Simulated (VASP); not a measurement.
# Ga (Cmcm) in VASP: vibrations by perturbation theory with PBEsol

Aim: the vibrations by perturbation theory of Ga with PBEsol.

Program: VASP 6.6.1. These are calculated values, not measurements. Logs are shortened: lines on timing, memory, paths and dates and some standing lists are left out, and cuts for length are marked.

### 1 The cell of the first run

Symmetry: Cmcm, No. 63, orthorhombic system. The conventional cell has a = 2.756 Å, b = 7.990 Å, c = 3.330 Å, α = 90.00°, β = 90.00°, γ = 90.00°. Within 3.6 Å of Ga (site symmetry m2m) lie 10 Ga at 2.71 to 3.33 Å.

### 2 Vibrations by perturbation theory, PBEsol (18.33 Å³/atom)

Input file INCAR:

```
  ALGO = Fast
  EDIFF = 1E-8
  ENCUT = 520
  GGA = PS
  IBRION = 8
  ISIF = 2
  ISMEAR = -1
  KPAR = 4
  LASPH = True
  LCHARG = False
  LREAL = False
  LWAVE = False
  NELM = 100
  NSW = 1
  PREC = Accurate
  SIGMA = 0.15
```

Input file KPOINTS:

```
k-points
0
Gamma
  16 16 14
```

Input file POSCAR:

```
Ga
1.0
    1.3777805822     -3.9950234625      0.0000000000
    1.3777805822      3.9950234625      0.0000000000
    0.0000000000      0.0000000000      3.3303883258
Ga
2
Direct
    0.8661866468      0.1338133532      0.2500000000
    0.1338133532      0.8661866468      0.7500000000
```

Potentials or basis: VASP PAW PBE potentials, release 64 (Ga_d).

Launch:

```console
$ cat potpaw_PBE.64/Ga_d/POTCAR > POTCAR
$ mpirun -np 4 vasp_std > vasp.out
```

OUTCAR:

```text
EDIFF = 1E-8
   ENCUT = 520
   GGA = PS
   IBRION = 8
   ISIF = 2
   ISMEAR = -1
   LASPH = True
   LREAL = False
   NELM = 100
   NSW = 1
   PREC = Accurate

 ion  position               nearest neighbor table
   1  0.866  0.134  0.250-   2 2.71   2 2.71   2 2.85   2 2.85   2 2.85   2 2.85
   2  0.134  0.866  0.750-   1 2.71   1 2.71   1 2.85   1 2.85   1 2.85   1 2.85

  LATTYP: Found a base centered orthorhombic cell.
 ALAT       =     2.7555611644
 B/A-ratio  =     2.8996079014
 C/A-ratio  =     1.2086062065

  Lattice vectors:

 A1 = (   1.3777805822,  -3.9950234625,   0.0000000000)
 A2 = (   1.3777805822,   3.9950234625,   0.0000000000)
 A3 = (   0.0000000000,   0.0000000000,   3.3303883258)

Analysis of symmetry for initial positions (statically):
=====================================================================
 Subroutine PRICEL returns:
 Original cell was already a primitive cell.

 Routine SETGRP: Setting up the symmetry group for a
 base centered orthorhombic supercell.

 Subroutine GETGRP returns: Found  8 space group operations
 (whereof  4 operations were pure point group operations)
 out of a pool of  8 trial point group operations.

The static configuration has the point symmetry C_2h.
 The point group associated with its full space group is D_2h.

Analysis of symmetry for dynamics (positions and initial velocities):
=====================================================================
 Subroutine PRICEL returns:
 Original cell was already a primitive cell.

 Routine SETGRP: Setting up the symmetry group for a
 base centered orthorhombic supercell.

 Subroutine GETGRP returns: Found  8 space group operations
 (whereof  4 operations were pure point group operations)
 out of a pool of  8 trial point group operations.

The dynamic configuration has the point symmetry C_2h.
 The point group associated with its full space group is D_2h.

 Subroutine INISYM returns: Found  8 space group operations
 (whereof  4 operations are pure point group operations),
 and found     1 'primitive' translations

----------------------------------------------------------------------------------------

                                     Primitive cell

  volume of cell :      36.6627

  direct lattice vectors                    reciprocal lattice vectors
     1.377780582 -3.995023462  0.000000000     0.362902487 -0.125155711  0.000000000
     1.377780582  3.995023462  0.000000000     0.362902487  0.125155711  0.000000000
     0.000000000  0.000000000  3.330388326     0.000000000  0.000000000  0.300265285

  length of vectors
     4.225930880  4.225930880  3.330388326     0.383877802  0.383877802  0.300265285

  position of ions in fractional coordinates (direct lattice)
     0.866186647  0.133813353  0.250000000
     0.133813353  0.866186647  0.750000000

  ion indices of the primitive-cell ions
   primitive index   ion index
                 1           1
                 2           2

----------------------------------------------------------------------------------------

 KPOINTS: k-points

Automatic generation of k-mesh.
 Grid dimensions read from file:
 generate k-points for:   16   16   14

 Generating k-lattice:

  Cartesian coordinates                     Fractional coordinates (reciprocal lattice)
     0.022681405 -0.007822232  0.000000000     0.062500000 -0.000000000  0.000000000
     0.022681405  0.007822232  0.000000000    -0.000000000  0.062500000  0.000000000
     0.000000000  0.000000000  0.021447520     0.000000000  0.000000000  0.071428571

  Length of vectors
     0.023992363  0.023992363  0.021447520

  Shift w.r.t. Gamma in fractional coordinates (k-lattice)
     0.000000000  0.000000000  0.000000000

 Subroutine IBZKPT returns following result:
 ===========================================

 Found    584 irreducible k-points:

 Following reciprocal coordinates:
            Coordinates               Weight
  0.000000  0.000000  0.000000      1.000000
  0.062500 -0.000000  0.000000      4.000000
  0.125000 -0.000000  0.000000      4.000000
  0.187500 -0.000000  0.000000      4.000000
[... 43 lines left out ...]
   IBRION =      8    ionic relax: 0-MD 1-quasi-New 2-CG
   NFREE  =      0    steps in history (QN), initial steepest desc. (CG)
   ISIF   =      2    stress and relaxation
   ISYM   =      2    0-nonsym 1-usesym 2-fastsym
   POTIM  = 0.5000    time-step for ionic-motion
   TEBEG  =    0.0;   TEEND  =   0.0 temperature during run
   PSTRESS=    0.0 pullay stress
   NELECT =      26.0000    total number of electrons
   NUPDOWN=      -1.0000    fix difference up-down
   EMIN   =  10.00;   EMAX   =-10.00  energy-range for DOS
   EFERMI =   0.00;   METHOD = LEGACY
   ISMEAR =    -1;   SIGMA  =   0.15  broadening in eV -4-tet -1-fermi 0-gaus
   EFERMI_NEDOS =   21; number of points for ismear=-14 and -15
   IALGO  =     68    algorithm
   IMIX   =      4    mixing-type and parameters
     AMIX     =   0.40;   BMIX     =  1.00
     AMIX_MAG =   1.60;   BMIX_MAG =  1.00
  volume/ion in A,a.u.               =      18.33       123.71
  Fermi-wavevector in a.u.,A,eV,Ry     =   1.459905  2.758820 28.998395  2.131322
  Thomas-Fermi vector in A             =   2.576417
   LORBIT       =      0    0 simple, 1 ext, 2 COOP (PROOUT), +10 PAW based schemes
   GGA     = PS    functional components
   LHFCALC =     F    Hartree Fock is set to
   AEXX    =    0.0000 exact exchange contribution
   IVDW    =     0    specifies the selected vdW correction
   LEPSILON=     F    determine dielectric tensor
   LRPA    =     F    only Hartree local field effects (RPA)
 non-spin polarized calculation
 RMM-DIIS sequential band-by-band and
  energy-cutoff  :      520.00
  volume of cell :       36.66
 maximum number of plane-waves:      1004
   NGX = 15   NGY = 15   NGZ = 13

--------------------------------------- Ionic step        1  -------------------------------------------

 number of electron      26.0000006 magnetization

 Free energy of the ion-electron system (eV)
  ---------------------------------------------------
  ext. energy  EPLUGINS =         0.00000000
  ---------------------------------------------------
  free energy    TOTEN  =        -6.70834687 eV

  energy without entropy =       -6.65696318  energy(sigma->0) =       -6.68265502

 E-fermi :   5.6400     XC(G=0): -11.2534

 val. band max:        5.6327335630   @ k =  -0.4375   0.0625   0.3571
 cond. band min:       5.6429539946   @ k =  -0.1250   0.0625   0.0000
 fundamental gap:      0.0102204316
 Fermi energy:         5.6400264119

 k-point     1 :       0.0000    0.0000    0.0000
  band No.  band energies     occupation
      1      -9.5029      2.00000
      2      -9.5008      2.00000
      3      -9.4489      2.00000
      4      -9.4441      2.00000
      5      -9.1617      2.00000
      6      -9.1613      2.00000
[... 457 lines left out ...]
      4      -9.4270      2.00000
      5      -9.1686      2.00000
      6      -9.1646      2.00000
[... 9 lines left out ...]
     16      14.9658      0.00000
     17      16.3118      0.00000

 [... further k-points ...]

------------------------ aborting loop because EDIFF is reached ----------------------------------------

  FORCE on cell =-STRESS in cart. coord.  units (eV):
  Direction    XX          YY          ZZ          XY          YZ          ZX
  --------------------------------------------------------------------------------------
  -------------------------------------------------------------------------------------
  Total       -0.2388723     -0.2426345     -0.2437724      0.0000000      0.0000000      0.0000000
  in kB      -10.4388381    -10.6032460    -10.6529733      0.0000000      0.0000000      0.0000000
  external PRESSURE =     -10.5650192 kB  Pullay stress =       0.0000000 kB

 VOLUME and BASIS-vectors are now :
 -----------------------------------------------------------------------------
  energy-cutoff  :      520.00
  volume of cell :       36.66
      direct lattice vectors                 reciprocal lattice vectors
     1.377780582 -3.995023462  0.000000000     0.362902487 -0.125155711  0.000000000
     1.377780582  3.995023462  0.000000000     0.362902487  0.125155711  0.000000000
     0.000000000  0.000000000  3.330388326     0.000000000  0.000000000  0.300265285

 POSITION                                       TOTAL-FORCE (eV/Angst)
 -----------------------------------------------------------------------------------
      1.37778     -2.92585      0.83260         0.000000     -0.002019     -0.000000
      1.37778      2.92585      2.49779         0.000000      0.002019      0.000000
 -----------------------------------------------------------------------------------
    total drift:                               -0.000000     -0.000000      0.000000

  FREE ENERGIE OF THE ION-ELECTRON SYSTEM (eV)
  ---------------------------------------------------
  free  energy   TOTEN  =        -6.7083468713 eV

  energy  without entropy=       -6.6569631751  energy(sigma->0) =       -6.68265502

[... ionic steps 2 to 3 ...]

--------------------------------------- Ionic step        4  -------------------------------------------

------------------------ aborting loop because EDIFF is reached ----------------------------------------

--------------------------------------- Ionic step        5  -------------------------------------------

------------------------ aborting loop because EDIFF is reached ----------------------------------------

--------------------------------------- Ionic step        6  -------------------------------------------

 Free energy of the ion-electron system (eV)
  ---------------------------------------------------
  ---------------------------------------------------
  free energy    TOTEN  =        -0.16350231 eV

  energy without entropy =       -0.16350231

------------------------ aborting loop because EDIFF is reached ----------------------------------------

 INTERNAL STRAIN TENSOR  FOR ION    1  DIRECTION 3   (eV/Angst):
 -----------------------------------------------------------------------------
    -0.00807  0.00000  0.00000
     0.00000  0.02182 -0.31451
     0.00000 -0.26727 -0.01505

 INTERNAL STRAIN TENSOR FOR ION    2 for displacements in x,y,z  (eV/Angst):
          X           Y           Z          XY          YZ          ZX
  --------------------------------------------------------------------------------
  x     0.00000     0.00000     0.00000    -0.44548     0.00000     0.00000
  y    -2.45788     1.52483     0.26209     0.00000     0.00000     0.00000
  z     0.00000     0.00000     0.00000     0.00000     0.26727     0.00000

 SECOND DERIVATIVES (NOT SYMMETRIZED)
 ------------------------------------
               1X          1Y          1Z          2X          2Y          2Z
  1X    -0.250374    0.000000    0.000000    0.250374    0.000000    0.000000
  1Y     0.000000   -4.312702    0.000000    0.000000    4.312702    0.000000
  1Z     0.000000    0.000000   -1.786927    0.000000    0.000000    1.786927
  2X     0.250374    0.000000    0.000000   -0.250374    0.000000    0.000000
  2Y     0.000000    4.312702    0.000000    0.000000   -4.312702    0.000000
  2Z     0.000000    0.000000    1.786927    0.000000    0.000000   -1.786927

 Eigenvectors and eigenvalues of the dynamical matrix
 ----------------------------------------------------

   1 f  =    5.498603 THz    34.548744 2PiTHz  183.413666 cm-1    22.740386 meV
             X         Y         Z           dx          dy          dz
      1.377781 -2.925848  0.832597     0.000000    0.707107    0.000000
      1.377781  2.925848  2.497791    -0.000000   -0.707107    0.000000
[... 11 lines left out ...]
   4 f  =    0.000000 THz     0.000000 2PiTHz    0.000001 cm-1     0.000000 meV
             X         Y         Z           dx          dy          dz
      1.377781 -2.925848  0.832597    -0.619900   -0.340182    0.000000
      1.377781  2.925848  2.497791    -0.619900   -0.340182    0.000000

   5 f/i=    0.000000 THz     0.000000 2PiTHz    0.000001 cm-1     0.000000 meV
             X         Y         Z           dx          dy          dz
      1.377781 -2.925848  0.832597     0.000000    0.000000    0.707107
      1.377781  2.925848  2.497791     0.000000    0.000000    0.707107

   6 f/i=    0.000000 THz     0.000000 2PiTHz    0.000001 cm-1     0.000000 meV
             X         Y         Z           dx          dy          dz
      1.377781 -2.925848  0.832597     0.340182   -0.619900    0.000000
      1.377781  2.925848  2.497791     0.340182   -0.619900    0.000000

--------------------------------------------------------------------------------------------------------

 ELASTIC MODULI CONTR FROM IONIC RELAXATION (kBar)
 Direction    XX          YY          ZZ          XY          YZ          ZX
 --------------------------------------------------------------------------------
 XX         -61.2153     37.9769      6.5275      0.0000      0.0000      0.0000
 YY          37.9769    -23.5603     -4.0495      0.0000      0.0000      0.0000
 ZZ           6.5275     -4.0495     -0.6960      0.0000      0.0000      0.0000
 XY           0.0000      0.0000      0.0000    -34.6375      0.0000      0.0000
 YZ           0.0000      0.0000      0.0000      0.0000     -1.7470      0.0000
 ZX           0.0000      0.0000      0.0000      0.0000      0.0000      0.0000
 --------------------------------------------------------------------------------
```

Run time: 31 min. Hardware: 4 MPI ranks of Oxide Virtual Turin-like, shared host; peak memory 1.2 GiB.

Results:

```yaml
Highest_phonon_frequency_at_Γ: 183 cm⁻¹
```

Phonon frequencies in cm⁻¹ (negative: imaginary):
```csv
q point,frequencies
"(0.000, 0.000, 0.000)",0 0 0 44 118 183
```

Caveat: the cell stands under pressure or tension, which shifts response properties; the PAW data sets were made with another functional, which shifts forces and pressure a little.
